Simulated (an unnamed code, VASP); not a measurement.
**One calculation of Ga3Se, two programs**

```
CELL_PARAMETERS angstrom
4.40839 0.00000 0.00000
0.00000 4.40839 0.00000
0.00000 0.00000 4.40839
ATOMIC_POSITIONS crystal
Ga 0.50000 0.00000 0.00000
Ga 0.00000 0.50000 0.00000
Ga 0.00000 0.00000 0.50000
Se 0.50000 0.50000 0.50000
```

Alike in both runs: functional PBE; k mesh 10 × 10 × 10; occupations gaussian, width 0.1 eV; no spin polarisation.

The unnamed code relaxed the structure, and its values are those at the end. VASP's run is a single point on that final structure, the one shown.

|  | VASP | unnamed code |
| --- | --- | --- |
| version | VASP 6.6.1 | unnamed code |
| potentials or method | VASP PAW PBE potentials, release 64 (Ga_d, Se) | scalar-relativistic, plane waves, PAW |
| plane-wave cutoff (eV) | 520 | 420 |
| valence electrons in the cell | 45 | 55 |

The unnamed code gave:

- gap on the k mesh at the Fermi level (eV): none
- pressure (GPa): 0.0

Problem. Which values does VASP return?

Solution. gap on the k mesh at the Fermi level (eV): none; pressure (GPa): 0.2.

A gap of «none» marks a metal or a gap that the smearing closes. VASP's potentials hold 45 valence electrons a cell and the unnamed code's 55, so a difference there can come from the potentials and not from the codes.

Cost of the runs:

- unnamed code: 21 s of wall time on 1 thread of an Intel Xeon 6975P-C (Granite Rapids), started by `dft run input.yaml --threads 1 --pin off --max-ram 2560MiB --backend cpu --events-out ev --progress --plain --runs-dir out`.

Each time is that of a single run on a shared host, so it is rough. The unnamed code's time covers its whole relaxation, of 4 steps. The unnamed code was a development build.
